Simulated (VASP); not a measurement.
Input of a VASP 6.6.1 run:

INCAR

```
SYSTEM = Al
PREC = Accurate
ENCUT = 520
EDIFF = 1E-6
ISMEAR = 0
SIGMA = 0.15
LREAL = .False.
LASPH = .True.
NELM = 60
ALGO = Fast
ISIF = 2
LWAVE = .False.
LCHARG = .True.
GGA = PE
IVDW = 12
LELF = .True.
LVHAR = .True.
NBANDS = 18
```

File KPOINTS:

```
regular mesh
0
Gamma
  24 24 5
  0 0 0
```

POSCAR

```
Al
1.0
    1.9913628294     -1.9913628294      0.0000000000
    1.9913628294      0.0000000000     -1.9913628294
    8.8314767213      8.8314767213      8.8314767213
Al
6
Direct
    0.6666666667      0.6666666667      0.0751465325
    0.0000000000      0.0000000000      0.8267621804
    0.3333333333      0.3333333333      0.2254696621
    0.6666666667      0.6666666667      0.5261159212
    0.0000000000      0.0000000000      0.3757927916
    0.3333333333      0.3333333333      0.6764390508
```

Potentials or basis: VASP PAW PBE potentials, release 64 (Al).

Launch:

```console
$ cat potpaw_PBE.64/Al/POTCAR > POTCAR
$ mpirun -np 1 vasp_std > vasp.out
```

Task: Estimate the band gap on the k mesh.

Result: Zero (bands 9 and 10 overlap by 3.97 eV).

Task: Estimate the largest force.

Result: 0.463 eV/Å.

Task: Estimate the dispersion energy per atom.

Result: -0.321 eV.

Stress tensor (GPa, compression positive):
```
-1.45  0.31  0.31
 0.31 -1.45  0.31
 0.31  0.31 -1.45
```

Caveat: the cell differs from its parent crystal (the distance across one plane changed).

Time and hardware: the PBE+D3(BJ) single point behind this (6 atoms in its input) took 3.6 min (wall time) on one MPI rank of Intel Xeon 6975P-C (Granite Rapids). The host was shared, so the time is rough.
